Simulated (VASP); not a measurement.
# ZnNi (P4/mmm) in VASP: vibrations by perturbation theory with LDA

Aim: the vibrations by perturbation theory of ZnNi with LDA.

All numbers are computed with VASP 6.6.1; they aren't measurements. Logs are shortened: lines on timing, memory, paths and dates and some standing lists are left out, and cuts for length are marked.

### 1 The cell of the first run

The structure is tetragonal, space group P4/mmm (No. 123). Conventional cell: a = 2.632 Å, b = 2.632 Å, c = 3.193 Å, α = 90.00°, β = 90.00°, γ = 90.00°. Within 3.2 Å of Zn (site symmetry 4/mmm) lie 8 Ni at 2.45 Å and 6 Zn at 2.63 to 3.19 Å. Ni (site symmetry 4/mmm) has 8 Zn at 2.45 Å and 6 Ni at 2.63 to 3.19 Å within 3.2 Å.

### 2 Vibrations by perturbation theory, LDA

INCAR

```
PREC = Accurate
ENCUT = 520
EDIFF = 1E-8
ISMEAR = -1
SIGMA = 0.15
LREAL = False
LASPH = True
NELM = 80
ALGO = Normal
ISIF = 2
LWAVE = False
LCHARG = True
GGA = CA
NBANDS = 18
IBRION = 8
NSW = 1
```

KPOINTS

```
Automatic mesh
0
Gamma
  16 16 14
```

POSCAR

```
ZnNi
1.0
    2.6322786237      0.0000000000      0.0000000000
    0.0000000000      2.6322786237      0.0000000000
    0.0000000000      0.0000000000      3.1925935139
Zn Ni
1 1
Direct
    0.5000000000      0.5000000000      0.5000000000
    0.0000000000      0.0000000000      0.0000000000
```

Potentials or basis: VASP PAW LDA potentials, release 64 (Zn, Ni).

On the command line:

```console
cat potpaw_LDA.64/Zn/POTCAR potpaw_LDA.64/Ni/POTCAR > POTCAR
mpirun -np 1 vasp_std > vasp.out
```

OUTCAR:

```text
PREC = Accurate
   ENCUT = 520
   EDIFF = 1E-8
   ISMEAR = -1
   LREAL = False
   LASPH = True
   NELM = 80
   ISIF = 2
   GGA = CA
   IBRION = 8
   NSW = 1

 ion  position               nearest neighbor table
   1  0.500  0.500  0.500-   2 2.45   2 2.45   2 2.45   2 2.45   2 2.45   2 2.45   2 2.45   2 2.45

   2  0.000  0.000  0.000-   1 2.45   1 2.45   1 2.45   1 2.45   1 2.45   1 2.45   1 2.45   1 2.45

  LATTYP: Found a simple tetragonal cell.
 ALAT       =     2.6322786237
 C/A-ratio  =     1.2128630629

  Lattice vectors:

 A1 = (   2.6322786237,   0.0000000000,   0.0000000000)
 A2 = (   0.0000000000,   2.6322786237,   0.0000000000)
 A3 = (   0.0000000000,   0.0000000000,   3.1925935139)

Analysis of symmetry for initial positions (statically):
=====================================================================
 Subroutine PRICEL returns:
 Original cell was already a primitive cell.

 Routine SETGRP: Setting up the symmetry group for a
 simple tetragonal supercell.

 Subroutine GETGRP returns: Found 16 space group operations
 (whereof 16 operations were pure point group operations)
 out of a pool of 16 trial point group operations.

The static configuration has the point symmetry D_4h.

Analysis of symmetry for dynamics (positions and initial velocities):
=====================================================================
 Subroutine PRICEL returns:
 Original cell was already a primitive cell.

 Routine SETGRP: Setting up the symmetry group for a
 simple tetragonal supercell.

 Subroutine GETGRP returns: Found 16 space group operations
 (whereof 16 operations were pure point group operations)
 out of a pool of 16 trial point group operations.

The dynamic configuration has the point symmetry D_4h.

 Subroutine INISYM returns: Found 16 space group operations
 (whereof 16 operations are pure point group operations),
 and found     1 'primitive' translations

----------------------------------------------------------------------------------------

                                     Primitive cell

  volume of cell :      22.1211

  direct lattice vectors                    reciprocal lattice vectors
     2.632278624  0.000000000  0.000000000     0.379898994  0.000000000  0.000000000
     0.000000000  2.632278624  0.000000000     0.000000000  0.379898994  0.000000000
     0.000000000  0.000000000  3.192593514     0.000000000  0.000000000  0.313224968

  length of vectors
     2.632278624  2.632278624  3.192593514     0.379898994  0.379898994  0.313224968

  position of ions in fractional coordinates (direct lattice)
     0.500000000  0.500000000  0.500000000
     0.000000000  0.000000000  0.000000000

  ion indices of the primitive-cell ions
   primitive index   ion index
                 1           1
                 2           2

----------------------------------------------------------------------------------------

 KPOINTS: Automatic mesh

Automatic generation of k-mesh.
 Grid dimensions read from file:
 generate k-points for:   16   16   14

 Generating k-lattice:

  Cartesian coordinates                     Fractional coordinates (reciprocal lattice)
     0.023743687  0.000000000  0.000000000     0.062500000  0.000000000  0.000000000
     0.000000000  0.023743687  0.000000000     0.000000000  0.062500000  0.000000000
     0.000000000  0.000000000  0.022373212     0.000000000  0.000000000  0.071428571

  Length of vectors
     0.023743687  0.023743687  0.022373212

  Shift w.r.t. Gamma in fractional coordinates (k-lattice)
     0.000000000  0.000000000  0.000000000

 Subroutine IBZKPT returns following result:
 ===========================================

 Found    360 irreducible k-points:

 Following reciprocal coordinates:
            Coordinates               Weight
  0.000000  0.000000  0.000000      1.000000
  0.062500  0.000000  0.000000      4.000000
  0.125000  0.000000  0.000000      4.000000
  0.187500  0.000000  0.000000      4.000000
  0.250000  0.000000  0.000000      4.000000
  0.312500  0.000000  0.000000      4.000000
[... 16 lines left out ...]
  0.437500  0.125000  0.000000      8.000000
  0.500000  0.125000  0.000000      4.000000
 [... further k-points ...]
   k-points           NKPTS =    360   k-points in BZ     NKDIM =    360   number of bands    NBANDS=     18
   number of dos      NEDOS =    301   number of ions     NIONS =      2
   total plane-waves  NPLWV =   9600
   dimension x,y,z NGX =    20 NGY =   20 NGZ =   24
   dimension x,y,z NGXF=    40 NGYF=   40 NGZF=   48
   ions per type =               1   1
   NGX,Y,Z   is equivalent  to a cutoff of  12.63, 12.63, 12.50 a.u.
   NGXF,Y,Z  is equivalent  to a cutoff of  25.26, 25.26, 24.99 a.u.
 SYSTEM =  unknown system
   PREC   = accura    normal or accurate (medium, high low for compatibility)
   ISTART =      0    job   : 0-new  1-cont  2-samecut
   ICHARG =      2    charge: 1-file 2-atom 10-const
   ISPIN  =      1    spin polarized calculation?
   LNONCOLLINEAR =      F non collinear calculations
   LSORBIT =      F    spin-orbit coupling
   LASPH  =      T    aspherical Exc in radial PAW
   ENCUT  =  520.0 eV  38.22 Ry    6.18 a.u.   4.89  4.89  5.94*2*pi/ulx,y,z
   NELM   =     80;   NELMIN=  2; NELMDL= -5     # of ELM steps
   EDIFF  = 0.1E-07   stopping-criterion for ELM
   LREAL  =      F    real-space projection
   EDIFFG = 0.1E-06   stopping-criterion for IOM
   NSW    =      1    number of steps for IOM
   IBRION =      8    ionic relax: 0-MD 1-quasi-New 2-CG
   NFREE  =      0    steps in history (QN), initial steepest desc. (CG)
   ISIF   =      2    stress and relaxation
   ISYM   =      2    0-nonsym 1-usesym 2-fastsym
   POTIM  = 0.5000    time-step for ionic-motion
   TEBEG  =    0.0;   TEEND  =   0.0 temperature during run
   PSTRESS=    0.0 pullay stress
   NELECT =      22.0000    total number of electrons
   NUPDOWN=      -1.0000    fix difference up-down
   EMIN   =  10.00;   EMAX   =-10.00  energy-range for DOS
   EFERMI =   0.00;   METHOD = LEGACY
   ISMEAR =    -1;   SIGMA  =   0.15  broadening in eV -4-tet -1-fermi 0-gaus
   EFERMI_NEDOS =   21; number of points for ismear=-14 and -15
   IALGO  =     38    algorithm
   IMIX   =      4    mixing-type and parameters
     AMIX     =   0.40;   BMIX     =  1.00
     AMIX_MAG =   1.60;   BMIX_MAG =  1.00
  volume/ion in A,a.u.               =      11.06        74.64
  Fermi-wavevector in a.u.,A,eV,Ry     =   1.634105  3.088011 36.331623  2.670299
  Thomas-Fermi vector in A             =   2.725799
   LORBIT       =      0    0 simple, 1 ext, 2 COOP (PROOUT), +10 PAW based schemes
   GGA     = CA    functional components
   LHFCALC =     F    Hartree Fock is set to
   AEXX    =    0.0000 exact exchange contribution
   IVDW    =     0    specifies the selected vdW correction
   LEPSILON=     F    determine dielectric tensor
   LRPA    =     F    only Hartree local field effects (RPA)
 non-spin polarized calculation
  energy-cutoff  :      520.00
  volume of cell :       22.12
 maximum number of plane-waves:       616
 NGX is ok and might be reduce to    20

--------------------------------------- Ionic step        1  -------------------------------------------

 number of electron      22.0000005 magnetization

 Free energy of the ion-electron system (eV)
  ---------------------------------------------------
  ext. energy  EPLUGINS =         0.00000000
  ---------------------------------------------------
  free energy    TOTEN  =        -9.08123181 eV

  energy without entropy =       -9.02936753  energy(sigma->0) =       -9.05529967

 E-fermi :   6.7502     XC(G=0): -13.5861

 val. band max:        6.7353281937   @ k =   0.2500   0.0000   0.3571
 cond. band min:       6.7549768842   @ k =   0.4375   0.4375   0.1429
 fundamental gap:      0.0196486906
 Fermi energy:         6.7501996116

 k-point     1 :       0.0000    0.0000    0.0000
  band No.  band energies     occupation
      1      -3.9673      2.00000
      2      -1.3179      2.00000
      3      -1.2186      2.00000
      4      -0.3055      2.00000
      5      -0.3055      2.00000
      6      -0.0785      2.00000
[... 481 lines left out ...]
      5      -0.2905      2.00000
      6       1.6900      2.00000
[... 10 lines left out ...]
     17      20.7855      0.00000
     18      20.9849      0.00000

 [... further k-points ...]

------------------------ aborting loop because EDIFF is reached ----------------------------------------

  FORCE on cell =-STRESS in cart. coord.  units (eV):
  Direction    XX          YY          ZZ          XY          YZ          ZX
  --------------------------------------------------------------------------------------
  -------------------------------------------------------------------------------------
  Total        0.1416722      0.1416722      0.1283223      0.0000000      0.0000000      0.0000000
  in kB       10.2609607     10.2609607      9.2940567      0.0000000      0.0000000      0.0000000
  external PRESSURE =       9.9386594 kB  Pullay stress =       0.0000000 kB

 VOLUME and BASIS-vectors are now :
 -----------------------------------------------------------------------------
  energy-cutoff  :      520.00
  volume of cell :       22.12
      direct lattice vectors                 reciprocal lattice vectors
     2.632278624  0.000000000  0.000000000     0.379898994  0.000000000  0.000000000
     0.000000000  2.632278624  0.000000000     0.000000000  0.379898994  0.000000000
     0.000000000  0.000000000  3.192593514     0.000000000  0.000000000  0.313224968

 POSITION                                       TOTAL-FORCE (eV/Angst)
 -----------------------------------------------------------------------------------
      1.31614      1.31614      1.59630         0.000000      0.000000      0.000000
      0.00000      0.00000      0.00000         0.000000      0.000000      0.000000
 -----------------------------------------------------------------------------------
    total drift:                               -0.000000      0.000000      0.000000

  FREE ENERGIE OF THE ION-ELECTRON SYSTEM (eV)
  ---------------------------------------------------
  free  energy   TOTEN  =        -9.0812318121 eV

  energy  without entropy=       -9.0293675339  energy(sigma->0) =       -9.05529967

[... ionic steps 2 to 3 ...]

--------------------------------------- Ionic step        4  -------------------------------------------

------------------------ aborting loop because EDIFF is reached ----------------------------------------
[... 11 lines left out ...]
[... ionic steps 8 to 8 ...]

--------------------------------------- Ionic step        9  -------------------------------------------

 Free energy of the ion-electron system (eV)
  ---------------------------------------------------
  ---------------------------------------------------
  free energy    TOTEN  =        -0.18993658 eV

  energy without entropy =       -0.18993658

------------------------ aborting loop because EDIFF is reached ----------------------------------------

 INTERNAL STRAIN TENSOR  FOR ION    2  DIRECTION 3   (eV/Angst):
 -----------------------------------------------------------------------------
     0.01563  0.00000  0.00000
     0.00000  0.01563  0.00000
     0.00000 -0.00000  0.01600

 INTERNAL STRAIN TENSOR FOR ION    2 for displacements in x,y,z  (eV/Angst):
          X           Y           Z          XY          YZ          ZX
  --------------------------------------------------------------------------------
  x     0.00000     0.00000     0.00000     0.00000     0.00000     0.00000
  y     0.00000     0.00000     0.00000     0.00000     0.00000     0.00000
  z     0.00000     0.00000     0.00000     0.00000     0.00000     0.00000

 SECOND DERIVATIVES (NOT SYMMETRIZED)
 ------------------------------------
               1X          1Y          1Z          2X          2Y          2Z
  1X    -6.154085    0.000000    0.000000    6.154085    0.000000    0.000000
  1Y     0.000000   -6.154085    0.000000    0.000000    6.154085    0.000000
  1Z    -0.000000    0.000000   -8.933600    0.000000    0.000000    8.933600
  2X     6.072726    0.000000    0.000000   -6.072726    0.000000    0.000000
  2Y     0.000000    6.072726    0.000000    0.000000   -6.072726    0.000000
  2Z     0.000000    0.000000    8.794544    0.000000    0.000000   -8.794544

 Eigenvectors and eigenvalues of the dynamical matrix
 ----------------------------------------------------

   1 f  =    8.367426 THz    52.574087 2PiTHz  279.107281 cm-1    34.604877 meV
             X         Y         Z           dx          dy          dz
      1.316139  1.316139  1.596297     0.000000    0.000000   -0.690590
      0.000000  0.000000  0.000000     0.000000    0.000000    0.723247
[... 21 lines left out ...]
   6 f/i=    0.032782 THz     0.205973 2PiTHz    1.093476 cm-1     0.135574 meV
             X         Y         Z           dx          dy          dz
      1.316139  1.316139  1.596297     0.000000    0.000000    0.723247
      0.000000  0.000000  0.000000     0.000000    0.000000    0.690590

--------------------------------------------------------------------------------------------------------

 ELASTIC MODULI CONTR FROM IONIC RELAXATION (kBar)
 Direction    XX          YY          ZZ          XY          YZ          ZX
 --------------------------------------------------------------------------------
 XX           0.0000      0.0000      0.0000      0.0000      0.0000      0.0000
 YY           0.0000      0.0000      0.0000      0.0000      0.0000      0.0000
 ZZ           0.0000      0.0000      0.0000      0.0000      0.0000      0.0000
 XY           0.0000      0.0000      0.0000      0.0000      0.0000      0.0000
 YZ           0.0000      0.0000      0.0000      0.0000      0.0000      0.0000
 ZX           0.0000      0.0000      0.0000      0.0000      0.0000      0.0000
 --------------------------------------------------------------------------------
```

Run time: 14 min. Hardware: 1 thread of Intel Xeon 8481C, shared host; peak memory 0.86 GiB.

What came out:

| Item | Value |
| --- | --- |
| Highest phonon frequency at Γ | 279 cm⁻¹ |

Phonon frequencies in cm⁻¹ (negative: imaginary):
```
              q point           frequencies
(0.000, 0.000, 0.000)  -1 -1 -1 232 232 279
```

Spin polarisation is off, so any magnetic state and its effect on volume and gap are missing.
